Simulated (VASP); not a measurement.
# SnBiO2 (Pmmm) in VASP: single point with PBE

Aim: the single point of SnBiO2 with PBE.

Program: VASP 6.6.1. These are calculated values, not measurements. Logs are shortened: lines on timing, memory, paths and dates and some standing lists are left out, and cuts for length are marked.

## (1) The cell of the first run

The structure is orthorhombic, space group Pmmm (No. 47). Conventional cell: a = 3.432 Å, b = 3.438 Å, c = 6.384 Å, α = 90.00°, β = 90.00°, γ = 90.00°. Within 3.0 Å of Sn (site symmetry mmm) lie 4 O at 2.30 Å. Bi (site symmetry mmm) has 4 O at 2.39 Å within 3.2 Å. O (site symmetry mm2) has 2 Sn at 2.30 Å and 2 Bi at 2.39 Å and 1 O at 3.05 Å within 3.1 Å.

The cell was generated, and may not be a known phase.

## (2) Single point, PBE

INCAR

```
SYSTEM = SnBiO2
  PREC = Accurate
  ENCUT = 520
  EDIFF = 1E-6
  ISMEAR = 0
  SIGMA = 0.1
  LREAL = .FALSE.
  LASPH = .TRUE.
  NELM = 80
  ALGO = Normal
  ISIF = 2
  LWAVE = .FALSE.
  LCHARG = .FALSE.
  GGA = PE
  NBANDS = 28
```

KPOINTS

```
regular mesh
0
G
  14 14 8
  0 0 0
```

POSCAR

```
SnBiO2
1.0
    3.4321128838      0.0000000000      0.0000000000
    0.0000000000      3.4381212604      0.0000000000
    0.0000000000      0.0000000000      6.3835148627
Sn Bi O
1 1 2
Direct
    0.5000000000      0.5000000000      0.5000000000
    0.0000000000      0.0000000000      0.0000000000
    0.0000000000      0.5000000000      0.7392816699
    0.0000000000      0.5000000000      0.2607183301
```

Potentials or basis: VASP PAW PBE potentials, release 64 (Sn_d, Bi_d, O).

Command:

```bash
> cat potpaw_PBE.64/Sn_d/POTCAR potpaw_PBE.64/Bi_d/POTCAR potpaw_PBE.64/O/POTCAR > POTCAR
> mpirun -np 1 vasp_std > vasp.out
```

OUTCAR:

```text
SYSTEM = SnBiO2
   PREC = Accurate
   ENCUT = 520
   EDIFF = 1E-6
   ISMEAR = 0
   LREAL = .FALSE.
   LASPH = .TRUE.
   NELM = 80
   ISIF = 2
   GGA = PE

 ion  position               nearest neighbor table
   1  0.500  0.500  0.500-   3 2.30   4 2.30   3 2.30   4 2.30
   2  0.000  0.000  0.000-   3 2.39   4 2.39   3 2.39   4 2.39
   3  0.000  0.500  0.739-   1 2.30   1 2.30   2 2.39   2 2.39
   4  0.000  0.500  0.261-   1 2.30   1 2.30   2 2.39   2 2.39

  LATTYP: Found a simple orthorhombic cell.
 ALAT       =     3.4321128838
 B/A-ratio  =     1.0017506349
 C/A-ratio  =     1.8599373269

  Lattice vectors:

 A1 = (   3.4321128838,   0.0000000000,   0.0000000000)
 A2 = (   0.0000000000,   3.4381212604,   0.0000000000)
 A3 = (   0.0000000000,   0.0000000000,   6.3835148627)

Analysis of symmetry for initial positions (statically):
=====================================================================
 Subroutine PRICEL returns:
 Original cell was already a primitive cell.

 Routine SETGRP: Setting up the symmetry group for a
 simple orthorhombic supercell.

 Subroutine GETGRP returns: Found  8 space group operations
 (whereof  8 operations were pure point group operations)
 out of a pool of  8 trial point group operations.

The static configuration has the point symmetry D_2h.

Analysis of symmetry for dynamics (positions and initial velocities):
=====================================================================
 Subroutine PRICEL returns:
 Original cell was already a primitive cell.

 Routine SETGRP: Setting up the symmetry group for a
 simple orthorhombic supercell.

 Subroutine GETGRP returns: Found  8 space group operations
 (whereof  8 operations were pure point group operations)
 out of a pool of  8 trial point group operations.

The dynamic configuration has the point symmetry D_2h.

 Subroutine INISYM returns: Found  8 space group operations
 (whereof  8 operations are pure point group operations),
 and found     1 'primitive' translations

----------------------------------------------------------------------------------------

                                     Primitive cell

  volume of cell :      75.3256

  direct lattice vectors                    reciprocal lattice vectors
     3.432112884  0.000000000  0.000000000     0.291365708  0.000000000  0.000000000
[... 88 lines left out ...]
   ENCUT  =  520.0 eV  38.22 Ry    6.18 a.u.   6.38  6.39 11.87*2*pi/ulx,y,z
   NELM   =     80;   NELMIN=  2; NELMDL= -5     # of ELM steps
   EDIFF  = 0.1E-05   stopping-criterion for ELM
   LREAL  =      F    real-space projection
   EDIFFG = 0.1E-04   stopping-criterion for IOM
   NSW    =      0    number of steps for IOM
   IBRION =     -1    ionic relax: 0-MD 1-quasi-New 2-CG
   NFREE  =      0    steps in history (QN), initial steepest desc. (CG)
   ISIF   =      2    stress and relaxation
   ISYM   =      2    0-nonsym 1-usesym 2-fastsym
   POTIM  = 0.5000    time-step for ionic-motion
   TEBEG  =    0.0;   TEEND  =   0.0 temperature during run
   PSTRESS=    0.0 pullay stress
   NELECT =      41.0000    total number of electrons
   NUPDOWN=      -1.0000    fix difference up-down
   EMIN   =  10.00;   EMAX   =-10.00  energy-range for DOS
   EFERMI =   0.00;   METHOD = LEGACY
   ISMEAR =     0;   SIGMA  =   0.10  broadening in eV -4-tet -1-fermi 0-gaus
   EFERMI_NEDOS =   21; number of points for ismear=-14 and -15
   IALGO  =     38    algorithm
   IMIX   =      4    mixing-type and parameters
     AMIX     =   0.40;   BMIX     =  1.00
     AMIX_MAG =   1.60;   BMIX_MAG =  1.00
  volume/ion in A,a.u.               =      18.83       127.08
  Fermi-wavevector in a.u.,A,eV,Ry     =   1.336663  2.525927 24.309091  1.786668
  Thomas-Fermi vector in A             =   2.465272
   LORBIT       =      0    0 simple, 1 ext, 2 COOP (PROOUT), +10 PAW based schemes
   GGA     = PE    functional components
   LHFCALC =     F    Hartree Fock is set to
   AEXX    =    0.0000 exact exchange contribution
   IVDW    =     0    specifies the selected vdW correction
   LEPSILON=     F    determine dielectric tensor
   LRPA    =     F    only Hartree local field effects (RPA)
 non-spin polarized calculation
 Gauss-broadening in eV      SIGMA  =   0.10
  energy-cutoff  :      520.00
  volume of cell :       75.33
 maximum number of plane-waves:      2052
 NGX is ok and might be reduce to    28

 number of electron      40.9999985 magnetization

 Free energy of the ion-electron system (eV)
  ---------------------------------------------------
  ext. energy  EPLUGINS =         0.00000000
  ---------------------------------------------------
  free energy    TOTEN  =       -21.34755715 eV

  energy without entropy =      -21.34398291  energy(sigma->0) =      -21.34577003

 E-fermi :   6.7281     XC(G=0): -10.2131

 val. band max:        6.7272434734   @ k =   0.0000   0.4286   0.5000
 cond. band min:       6.7328288798   @ k =   0.3571   0.0714   0.1250
 fundamental gap:      0.0055854064
 Fermi energy:         6.7281032412

 k-point     1 :       0.0000    0.0000    0.0000
  band No.  band energies     occupation
      1     -16.5892      2.00000
      2     -16.4724      2.00000
      3     -16.4172      2.00000
      4     -16.3618      2.00000
      5     -16.3412      2.00000
      6     -14.7967      2.00000
[... 733 lines left out ...]
     27      15.2547      0.00000
     28      15.8041      0.00000

 [... further k-points ...]

------------------------ aborting loop because EDIFF is reached ----------------------------------------

  FORCE on cell =-STRESS in cart. coord.  units (eV):
  Direction    XX          YY          ZZ          XY          YZ          ZX
  --------------------------------------------------------------------------------------
  -------------------------------------------------------------------------------------
  Total        0.0074317     -0.0130545      0.0535731      0.0000000      0.0000000      0.0000000
  in kB        0.1580735     -0.2776701      1.1395000      0.0000000      0.0000000      0.0000000
  external PRESSURE =       0.3399678 kB  Pullay stress =       0.0000000 kB

 VOLUME and BASIS-vectors are now :
 -----------------------------------------------------------------------------
  energy-cutoff  :      520.00
  volume of cell :       75.33
      direct lattice vectors                 reciprocal lattice vectors
     3.432112884  0.000000000  0.000000000     0.291365708  0.000000000  0.000000000
     0.000000000  3.438121260  0.000000000     0.000000000  0.290856524  0.000000000
     0.000000000  0.000000000  6.383514863     0.000000000  0.000000000  0.156653509

 POSITION                                       TOTAL-FORCE (eV/Angst)
 -----------------------------------------------------------------------------------
      1.71606      1.71906      3.19176         0.000000      0.000000      0.000000
      0.00000      0.00000      0.00000         0.000000      0.000000      0.000000
      0.00000      1.71906      4.71922         0.000000      0.000000      0.004261
      0.00000      1.71906      1.66430         0.000000      0.000000     -0.004261
 -----------------------------------------------------------------------------------
    total drift:                                0.000000      0.000000      0.000000

  FREE ENERGIE OF THE ION-ELECTRON SYSTEM (eV)
  ---------------------------------------------------
  free  energy   TOTEN  =       -21.3475571521 eV

  energy  without entropy=      -21.3439829068  energy(sigma->0) =      -21.34577003
```

Wall time 3.6 min (1 thread of Intel Xeon 8481C, shared host); peak memory 0.69 GiB.

Results:

| Property | Result |
| --- | --- |
| Free energy | -21.3476 eV |
| Pressure | 0.0 GPa |
| Largest force | 0.004 eV/Å |
| Band gap on the k mesh | zero (an odd number of electrons rules out a gap without spin polarisation) |

Forces in eV/Å, atoms in the order of the input:
```
Sn   0.000  0.000  0.000
Bi   0.000  0.000  0.000
O    0.000  0.000  0.004
O    0.000  0.000 -0.004
```

Stress tensor (GPa, compression positive):
```
 0.02  0.00  0.00
 0.00 -0.03  0.00
 0.00  0.00  0.11
```

Caveat: spin-orbit coupling is left out, which moves the levels of the heavy elements; an odd number of electrons without spin polarisation forces a metal; a magnetic or distorted state may lie lower.
